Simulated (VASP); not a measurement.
# ThTe2 (Fm-3m) in VASP: settings compared

The runs below take ThTe2 through single point, with PBE, HSE06.

All numbers are computed with VASP 6.6.1; they aren't measurements. Logs are shortened: lines on timing, memory, paths and dates and some standing lists are left out, and cuts for length are marked.

## (1) The cell of the first run

It takes space group Fm-3m (No. 225, cubic). The conventional cell has a = 7.808 Å, b = 7.808 Å, c = 7.808 Å, α = 90.00°, β = 90.00°, γ = 90.00°. Within 4.4 Å of Th (site symmetry m-3m) lie 8 Te at 3.38 Å. Te (site symmetry -43m) has 4 Th at 3.38 Å and 6 Te at 3.90 Å within 4.4 Å.

## (2) Single point, PBE

Contents of INCAR:

```
SYSTEM = ThTe2
PREC = Accurate ; ENCUT = 520
EDIFF = 1E-6 ; ISMEAR = 0
SIGMA = 0.05 ; LREAL = .False.
LASPH = .True. ; NELM = 100
ALGO = Fast ; ISIF = 2
LWAVE = .False. ; LCHARG = .False.
GGA = PE ; NBANDS = 19
```

Contents of KPOINTS:

```
Automatic mesh
0
Gamma
  4 4 4
  0 0 0
```

Contents of POSCAR:

```
ThTe2
1.0
    0.0000000000      3.9039568651      3.9039568651
    3.9039568651      0.0000000000      3.9039568651
    3.9039568651      3.9039568651      0.0000000000
Th Te
1 2
Direct
    0.0000000000      0.0000000000      0.0000000000
    0.2500000000      0.2500000000      0.2500000000
    0.7500000000      0.7500000000      0.7500000000
```

Potentials or basis: VASP PAW PBE potentials, release 64 (Th, Te).

Started as:

```sh
cat potpaw_PBE.64/Th/POTCAR potpaw_PBE.64/Te/POTCAR > POTCAR
mpirun -np 1 vasp_std > vasp.out
```

OUTCAR:

```text
SYSTEM = ThTe2
   PREC = Accurate
   ENCUT = 520
   EDIFF = 1E-6
   ISMEAR = 0
   LREAL = .False.
   LASPH = .True.
   NELM = 100
   ISIF = 2
   GGA = PE

 ion  position               nearest neighbor table
   1  0.000  0.000  0.000-   2 3.38   3 3.38   3 3.38   3 3.38   3 3.38   2 3.38   2 3.38   2 3.38

   2  0.250  0.250  0.250-   1 3.38   1 3.38   1 3.38   1 3.38
   3  0.750  0.750  0.750-   1 3.38   1 3.38   1 3.38   1 3.38

  LATTYP: Found a face centered cubic cell.
 ALAT       =     7.8079137302

  Lattice vectors:

 A1 = (   0.0000000000,   3.9039568651,   3.9039568651)
 A2 = (   3.9039568651,   0.0000000000,   3.9039568651)
 A3 = (   3.9039568651,   3.9039568651,   0.0000000000)

Analysis of symmetry for initial positions (statically):
=====================================================================
 Subroutine PRICEL returns:
 Original cell was already a primitive cell.

 Routine SETGRP: Setting up the symmetry group for a
 face centered cubic supercell.

 Subroutine GETGRP returns: Found 48 space group operations
 (whereof 48 operations were pure point group operations)
 out of a pool of 48 trial point group operations.

The static configuration has the point symmetry O_h .

Analysis of symmetry for dynamics (positions and initial velocities):
=====================================================================
 Subroutine PRICEL returns:
 Original cell was already a primitive cell.

 Routine SETGRP: Setting up the symmetry group for a
 face centered cubic supercell.

 Subroutine GETGRP returns: Found 48 space group operations
 (whereof 48 operations were pure point group operations)
 out of a pool of 48 trial point group operations.

The dynamic configuration has the point symmetry O_h .

 Subroutine INISYM returns: Found 48 space group operations
 (whereof 48 operations are pure point group operations),
 and found     1 'primitive' translations

----------------------------------------------------------------------------------------

                                     Primitive cell

  volume of cell :     118.9995

  direct lattice vectors                    reciprocal lattice vectors
     0.000000000  3.903956865  3.903956865    -0.128075186  0.128075186  0.128075186
     3.903956865  0.000000000  3.903956865     0.128075186 -0.128075186  0.128075186
     3.903956865  3.903956865  0.000000000     0.128075186  0.128075186 -0.128075186

  length of vectors
     5.521028746  5.521028746  5.521028746     0.221832729  0.221832729  0.221832729

  position of ions in fractional coordinates (direct lattice)
     0.000000000  0.000000000  0.000000000
     0.250000000  0.250000000  0.250000000
     0.750000000  0.750000000  0.750000000

  ion indices of the primitive-cell ions
   primitive index   ion index
                 1           1
                 2           2
                 3           3

----------------------------------------------------------------------------------------

 KPOINTS: Automatic mesh

Automatic generation of k-mesh.
 Grid dimensions read from file:
 generate k-points for:    4    4    4

 Generating k-lattice:

  Cartesian coordinates                     Fractional coordinates (reciprocal lattice)
    -0.032018796  0.032018796  0.032018796     0.250000000  0.000000000  0.000000000
     0.032018796 -0.032018796  0.032018796     0.000000000  0.250000000  0.000000000
     0.032018796  0.032018796 -0.032018796     0.000000000  0.000000000  0.250000000

  Length of vectors
     0.055458182  0.055458182  0.055458182

  Shift w.r.t. Gamma in fractional coordinates (k-lattice)
     0.000000000  0.000000000  0.000000000

 Subroutine IBZKPT returns following result:
 ===========================================

 Found      8 irreducible k-points:

 Following reciprocal coordinates:
            Coordinates               Weight
  0.000000  0.000000  0.000000      1.000000
  0.250000  0.000000  0.000000      8.000000
  0.500000  0.000000  0.000000      4.000000
  0.250000  0.250000  0.000000      6.000000
  0.500000  0.250000  0.000000     24.000000
 -0.250000  0.250000  0.000000     12.000000
  0.500000  0.500000  0.000000      3.000000
 -0.250000  0.500000  0.250000      6.000000
   k-points           NKPTS =      8   k-points in BZ     NKDIM =      8   number of bands    NBANDS=     19
   number of dos      NEDOS =    301   number of ions     NIONS =      3
   total plane-waves  NPLWV =  74088
   dimension x,y,z NGX =    42 NGY =   42 NGZ =   42
   dimension x,y,z NGXF=    84 NGYF=   84 NGZF=   84
   ions per type =               1   2
   NGX,Y,Z   is equivalent  to a cutoff of  12.65, 12.65, 12.65 a.u.
   NGXF,Y,Z  is equivalent  to a cutoff of  25.29, 25.29, 25.29 a.u.
 SYSTEM =  ThTe2
   PREC   = accura    normal or accurate (medium, high low for compatibility)
   ISTART =      0    job   : 0-new  1-cont  2-samecut
   ICHARG =      2    charge: 1-file 2-atom 10-const
   ISPIN  =      1    spin polarized calculation?
   LNONCOLLINEAR =      F non collinear calculations
   LSORBIT =      F    spin-orbit coupling
   LASPH  =      T    aspherical Exc in radial PAW
   ENCUT  =  520.0 eV  38.22 Ry    6.18 a.u.  10.27 10.27 10.27*2*pi/ulx,y,z
   NELM   =    100;   NELMIN=  2; NELMDL= -5     # of ELM steps
   EDIFF  = 0.1E-05   stopping-criterion for ELM
   LREAL  =      F    real-space projection
   EDIFFG = 0.1E-04   stopping-criterion for IOM
   NSW    =      0    number of steps for IOM
   IBRION =     -1    ionic relax: 0-MD 1-quasi-New 2-CG
   NFREE  =      0    steps in history (QN), initial steepest desc. (CG)
   ISIF   =      2    stress and relaxation
   ISYM   =      2    0-nonsym 1-usesym 2-fastsym
   POTIM  = 0.5000    time-step for ionic-motion
   TEBEG  =    0.0;   TEEND  =   0.0 temperature during run
   PSTRESS=    0.0 pullay stress
   NELECT =      24.0000    total number of electrons
   NUPDOWN=      -1.0000    fix difference up-down
   EMIN   =  10.00;   EMAX   =-10.00  energy-range for DOS
   EFERMI =   0.00;   METHOD = LEGACY
   ISMEAR =     0;   SIGMA  =   0.05  broadening in eV -4-tet -1-fermi 0-gaus
   EFERMI_NEDOS =   21; number of points for ismear=-14 and -15
   IALGO  =     68    algorithm
   IMIX   =      4    mixing-type and parameters
     AMIX     =   0.40;   BMIX     =  1.00
     AMIX_MAG =   1.60;   BMIX_MAG =  1.00
  volume/ion in A,a.u.               =      39.67       267.68
  Fermi-wavevector in a.u.,A,eV,Ry     =   0.960057  1.814244 12.540612  0.921709
  Thomas-Fermi vector in A             =   2.089307
   LORBIT       =      0    0 simple, 1 ext, 2 COOP (PROOUT), +10 PAW based schemes
   GGA     = PE    functional components
   LHFCALC =     F    Hartree Fock is set to
   AEXX    =    0.0000 exact exchange contribution
   IVDW    =     0    specifies the selected vdW correction
   LEPSILON=     F    determine dielectric tensor
   LRPA    =     F    only Hartree local field effects (RPA)
 non-spin polarized calculation
 RMM-DIIS sequential band-by-band and
 Gauss-broadening in eV      SIGMA  =   0.05
  energy-cutoff  :      520.00
  volume of cell :      119.00
 maximum number of plane-waves:      3250
 NGX is ok and might be reduce to    42
   NGX = 21   NGY = 21   NGZ = 21

 number of electron      23.9999998 magnetization

 Free energy of the ion-electron system (eV)
  ---------------------------------------------------
  ext. energy  EPLUGINS =         0.00000000
  ---------------------------------------------------
  free energy    TOTEN  =       -16.96429944 eV

  energy without entropy =      -16.96429944  energy(sigma->0) =      -16.96429944

 E-fermi :   4.8158     XC(G=0):  -8.7233

 val. band max:        4.5891048459   @ k =   0.5000   0.5000   0.0000
 cond. band min:       5.5159185587   @ k =   0.5000   0.5000   0.0000
 fundamental gap:      0.9268137128
 Fermi energy:         4.8157808423

 k-point     1 :       0.0000    0.0000    0.0000
  band No.  band energies     occupation
      1     -35.6222      2.00000
      2     -13.4143      2.00000
      3     -13.4143      2.00000
      4     -13.4143      2.00000
      5      -6.4254      2.00000
      6      -4.7343      2.00000
[... 11 lines left out ...]
     18       6.9849      0.00000
     19       7.6926      0.00000

 k-point     2 :       0.2500    0.0000    0.0000
  band No.  band energies     occupation
      1     -35.6218      2.00000
      2     -13.4557      2.00000
      3     -13.4189      2.00000
      4     -13.4189      2.00000
      5      -6.1067      2.00000
      6      -5.0158      2.00000
[... 11 lines left out ...]
     18       6.4670      0.00000
     19       6.9340      0.00000

 k-point     3 :       0.5000    0.0000    0.0000
  band No.  band energies     occupation
      1     -35.6215      2.00000
      2     -13.4957      2.00000
      3     -13.4235      2.00000
      4     -13.4235      2.00000
      5      -5.6985      2.00000
      6      -5.3202      2.00000
[... 11 lines left out ...]
     18       6.4536      0.00000
     19       7.3932      0.00000

 k-point     4 :       0.2500    0.2500    0.0000
  band No.  band energies     occupation
      1     -35.6217      2.00000
      2     -13.4602      2.00000
      3     -13.4250      2.00000
      4     -13.4250      2.00000
      5      -5.9939      2.00000
      6      -5.0849      2.00000
[... 11 lines left out ...]
     18       6.5353      0.00000
     19       6.6569      0.00000

 k-point     5 :       0.5000    0.2500    0.0000
  band No.  band energies     occupation
      1     -35.6214      2.00000
      2     -13.4853      2.00000
      3     -13.4447      2.00000
      4     -13.4296      2.00000
      5      -5.5843      2.00000
      6      -5.3429      2.00000
[... 11 lines left out ...]
     18       6.5754      0.00000
     19       7.3861      0.00000

 k-point     6 :      -0.2500    0.2500    0.0000
  band No.  band energies     occupation
      1     -35.6215      2.00000
      2     -13.4721      2.00000
      3     -13.4476      2.00000
      4     -13.4235      2.00000
      5      -5.7312      2.00000
      6      -5.2641      2.00000
[... 11 lines left out ...]
     18       6.4649      0.00000
     19       6.5787      0.00000

 k-point     7 :       0.5000    0.5000    0.0000
  band No.  band energies     occupation
      1     -35.6213      2.00000
      2     -13.5041      2.00000
      3     -13.4358      2.00000
      4     -13.4358      2.00000
      5      -5.4642      2.00000
      6      -5.3723      2.00000
[... 11 lines left out ...]
     18       6.6989      0.00000
     19       7.3997      0.00000

 k-point     8 :      -0.2500    0.5000    0.2500
  band No.  band energies     occupation
      1     -35.6213      2.00000
      2     -13.4701      2.00000
      3     -13.4701      2.00000
      4     -13.4359      2.00000
      5      -5.4211      2.00000
      6      -5.4211      2.00000
[... 11 lines left out ...]
     18       6.4902      0.00000
     19       7.4867      0.00000

------------------------ aborting loop because EDIFF is reached ----------------------------------------

  FORCE on cell =-STRESS in cart. coord.  units (eV):
  Direction    XX          YY          ZZ          XY          YZ          ZX
  --------------------------------------------------------------------------------------
  -------------------------------------------------------------------------------------
  Total       -3.4626417     -3.4626417     -3.4626417      0.0000000      0.0000000     -0.0000000
  in kB      -46.6200906    -46.6200906    -46.6200906      0.0000000      0.0000000     -0.0000000
  external PRESSURE =     -46.6200906 kB  Pullay stress =       0.0000000 kB

 VOLUME and BASIS-vectors are now :
 -----------------------------------------------------------------------------
  energy-cutoff  :      520.00
  volume of cell :      119.00
      direct lattice vectors                 reciprocal lattice vectors
     0.000000000  3.903956865  3.903956865    -0.128075186  0.128075186  0.128075186
     3.903956865  0.000000000  3.903956865     0.128075186 -0.128075186  0.128075186
     3.903956865  3.903956865  0.000000000     0.128075186  0.128075186 -0.128075186

 POSITION                                       TOTAL-FORCE (eV/Angst)
 -----------------------------------------------------------------------------------
      0.00000      0.00000      0.00000        -0.000000     -0.000000     -0.000000
      1.95198      1.95198      1.95198         0.000000      0.000000      0.000000
      5.85594      5.85594      5.85594        -0.000000     -0.000000     -0.000000
 -----------------------------------------------------------------------------------
    total drift:                               -0.000000     -0.000000      0.000000

  FREE ENERGIE OF THE ION-ELECTRON SYSTEM (eV)
  ---------------------------------------------------
  free  energy   TOTEN  =       -16.9642994372 eV

  energy  without entropy=      -16.9642994372  energy(sigma->0) =      -16.96429944
```

Run time: 39 s. Hardware: 1 thread of AMD EPYC 9R45 (Zen 5), shared host; peak memory 0.24 GiB.

What came out:

| Quantity | Value |
| --- | --- |
| Free energy | -16.9643 eV |
| Pressure | -4.7 GPa |
| Band gap on the k mesh | 0.93 eV |

Caveat: the cell stands under tension; spin-orbit coupling is left out, which moves the levels of the heavy elements. A k mesh can miss the band edges.

## (3) Single point, HSE06

This run uses another cell than the first one, of 35.35 Å³/atom.

Contents of POSCAR:

```
ThTe2
1.0
    0.0000000000      3.7569156165      3.7569156165
    3.7569156165      0.0000000000      3.7569156165
    3.7569156165      3.7569156165      0.0000000000
Th Te
1 2
Direct
    0.0000000000      0.0000000000      0.0000000000
    0.2500000000      0.2500000000      0.2500000000
    0.7500000000      0.7500000000      0.7500000000
```

Contents of INCAR.step1:

```
ALGO = Normal ; EDIFF = 1E-5
ENCUT = 520 ; GGA = PE
ISIF = 2 ; ISMEAR = 0
LASPH = True ; LREAL = False
LWAVE = True ; NBANDS = 19
NELM = 100 ; PREC = Accurate
SIGMA = 0.05
```

Contents of INCAR.step2:

```
ALGO = Normal ; EDIFF = 1E-7
ENCUT = 520 ; GGA = PE
HFSCREEN = 0.2079 ; ISIF = 2
ISMEAR = 0 ; ISTART = 1
LASPH = True ; LCHARG = True
LELF = True ; LHFCALC = True
LREAL = False ; LVHAR = True
LWAVE = False ; NBANDS = 19
NELM = 100 ; PREC = Accurate
PRECFOCK = Normal ; SIGMA = 0.05
```

Contents of KPOINTS:

```
k-points
0
Gamma
  4 4 4
```

Potentials or basis: VASP PAW PBE potentials, release 64 (Th, Te).

Started as:

```sh
cat potpaw_PBE.64/Th/POTCAR potpaw_PBE.64/Te/POTCAR > POTCAR
cp INCAR.step1 INCAR
mpirun -np 1 vasp_std > vasp.out
cp INCAR.step2 INCAR
mpirun -np 1 vasp_std > vasp.out
```

It took 28 min on 1 thread of AMD EPYC 9R45 (Zen 5), shared host; peak memory 0.35 GiB.

It converged, with:

```yaml
Free_energy: -20.9317 eV
Pressure: -0.1 GPa
Band_gap_on_the_k_mesh: 1.21 eV
```

Levels at points of the mesh, in eV from the valence-band top:
```csv
k point,band 10,band 11,band 12,band 13,band 14,band 15
"(0.00, 0.00, 0.00)",-0.52,-0.52,-0.52,1.48,1.48,3.51
"(0.50, 0.00, 0.00)",-2.31,-1.89,-1.89,2.04,2.04,2.75
"(0.50, 0.50, 0.00)",-1.22,-1.22,0.00,1.21,2.74,2.79
```

Caveat: the PAW data sets were made with another functional, which shifts forces and pressure a little; spin-orbit coupling is left out, which moves the levels of the heavy elements. A k mesh can miss the band edges.
